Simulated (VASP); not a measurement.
Write the native input for VASP 6.6.1 that does the following.

```
Task                   : relaxation of shape and atoms at fixed volume
Functional             : PBE
Potentials or basis    : VASP PAW PBE potentials, release 64 (Hf_pv, S)
Cutoff                 : 500 eV
k mesh                 : 12 × 12 × 2
Occupations            : gaussian, width 0.1 eV
Spin                   : no spin polarisation
Dipole correction      : no
Further INCAR settings : ALGO = Normal; EDIFF = 1e-07; IBRION = 2; EDIFFG = -0.01; NSW = 50; ISIF = 4
```

The structure of Hf5S3 lies in POSCAR:

```
Hf5S3
1.0
    3.2401419690      0.0000000000      0.0000000000
   -1.6200709845      2.8060452570      0.0000000000
    0.0000000000      0.0000000000     15.1350369865
Hf S
5 3
Direct
    0.0000000000      0.0000000000      0.2292821165
    0.0000000000      0.0000000000      0.7707178835
    0.0000000000      0.0000000000      0.0000000000
    0.3333333333      0.6666666667      0.3855346475
    0.3333333333      0.6666666667      0.6144653525
    0.3333333333      0.6666666667      0.1127954539
    0.3333333333      0.6666666667      0.8872045461
    0.6666666667      0.3333333333      0.5000000000
```

These files were run (other wordings do the same):

INCAR

```
SYSTEM = Hf5S3
PREC     = Accurate       ! precision mode
ENCUT    = 500            ! plane-wave cutoff, eV
EDIFF    = 1E-7           ! SCF threshold, eV
ISMEAR   = 0              ! smearing method
SIGMA    = 0.1            ! smearing width, eV
LREAL    = .False.        ! projectors in reciprocal space
LASPH    = .True.         ! aspherical terms in the spheres
NELM     = 120            ! most SCF steps
ALGO     = Normal         ! electronic algorithm
ISIF     = 4              ! what is computed and relaxed
LWAVE    = .False.        ! write WAVECAR
LCHARG   = .False.        ! write CHGCAR
GGA      = PE             ! functional
IBRION   = 2              ! ionic algorithm
NSW      = 50             ! ionic steps
EDIFFG   = -0.01          ! ionic threshold
GGA_COMPAT= .False.      
NELMIN   = 4
```

KPOINTS

```
Automatic mesh
0
Gamma
  12 12 2
  0 0 0
```

Potentials or basis: VASP PAW PBE potentials, release 64 (Hf_pv, S).

Run with:

```sh
$ cat potpaw_PBE.64/Hf_pv/POTCAR potpaw_PBE.64/S/POTCAR > POTCAR
$ mpirun -np 1 vasp_std > vasp.out
```

It gave:

- Energy gained by relaxing: 0.2 meV/atom
- Ionic steps: 4
- Pressure after relaxing: 14.4 GPa
- Largest force after relaxing: 0.005 eV/Å
- Band gap on the k mesh: zero (bands 34 and 35 overlap by 0.78 eV)

Caveat: spin-orbit coupling is left out, which moves the levels of the heavy elements.

Run time: 17 min on 1 thread of Oxide Virtual Turin-like Processor, with other jobs on the host, peak memory 0.31 GiB.
